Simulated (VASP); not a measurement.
## Zr9N8 (a cell with a defect): single point with PBEsol

Zr9N8 (a cell with a defect):

```
CELL_PARAMETERS angstrom
0.00000 4.53700 4.53700
4.53700 0.00000 4.53700
4.53700 4.53700 0.00000
ATOMIC_POSITIONS crystal
Zr 0.98189 0.97610 0.06177
Zr 0.98868 0.97120 0.50389
Zr 0.01384 0.49531 0.98913
Zr 0.95969 0.63222 0.46579
Zr 0.51472 0.96725 0.01322
Zr 0.53654 0.94734 0.52676
Zr 0.48942 0.48428 0.01635
Zr 0.48820 0.48357 0.51295
Zr 0.08709 0.22465 0.59602
N 0.26693 0.22280 0.23726
N 0.28265 0.16458 0.80562
N 0.28195 0.72526 0.24534
N 0.26294 0.73775 0.74127
N 0.74290 0.26708 0.23248
N 0.70518 0.25118 0.76709
N 0.73212 0.67021 0.28751
N 0.75665 0.72363 0.80033
```

```
Program                : VASP 6.6.1
Task                   : single point
Functional             : PBEsol
Potentials or basis    : VASP PAW PBE potentials, release 64 (Zr_sv, N)
Cutoff                 : 520 eV
k mesh                 : 3 × 3 × 3
Occupations            : fermi-dirac, width 0.05 eV
Spin                   : no spin polarisation
Dipole correction      : no
Further INCAR settings : LREAL = Auto; ALGO = Normal; EDIFF = 1e-06; NBANDS = 88
```

```json
{"Pressure": "48.4 GPa", "Largest force": "4.656 eV/Å", "Band gap on the k mesh": "zero (bands 74 and 75 overlap by 0.17 eV)"}
```

Forces in eV/Å, atoms in the order of the input:
```
Zr  -2.214 -1.729  0.515
Zr   0.323 -0.184  1.219
Zr  -0.663  1.590 -1.523
Zr  -1.628  0.752 -2.520
Zr   1.675  0.889  0.270
Zr   0.255 -1.665  0.179
Zr  -0.916  0.248  0.165
Zr  -0.998  0.116 -2.574
Zr   1.215  1.015 -0.122
N   -1.153 -0.219  0.254
N    0.959 -0.697  1.027
N    0.765 -0.432  1.712
N    1.545  0.184 -0.277
N    0.123  1.898 -1.448
N   -0.465  1.341 -0.534
N    0.868 -0.986  4.467
N    0.310 -2.121 -0.808
```

Stress tensor (GPa, compression positive):
```
47.08 -2.94  2.92
-2.94 50.45 -2.52
 2.92 -2.52 47.80
```

Levels at points of the mesh, in eV from the Fermi level:
```tsv
k point	band 70	band 71	band 72	band 73	band 74	band 75	band 76	band 77	band 78	band 79
(0.00, 0.00, 0.00)	-2.22	-1.87	-0.81	-0.77	-0.39	0.10	0.79	0.94	1.63	1.82
```

Wall time 7.5 min on 1 thread of Intel(R) Xeon(R) Platinum 8488C (Sapphire Rapids), with other jobs on the host, peak memory 0.39 GiB.

Caveat: the k points lie up to 0.40 Å⁻¹ apart; the atoms stand as in a frame of molecular dynamics; the PAW data sets were made with another functional, which shifts forces and pressure a little.
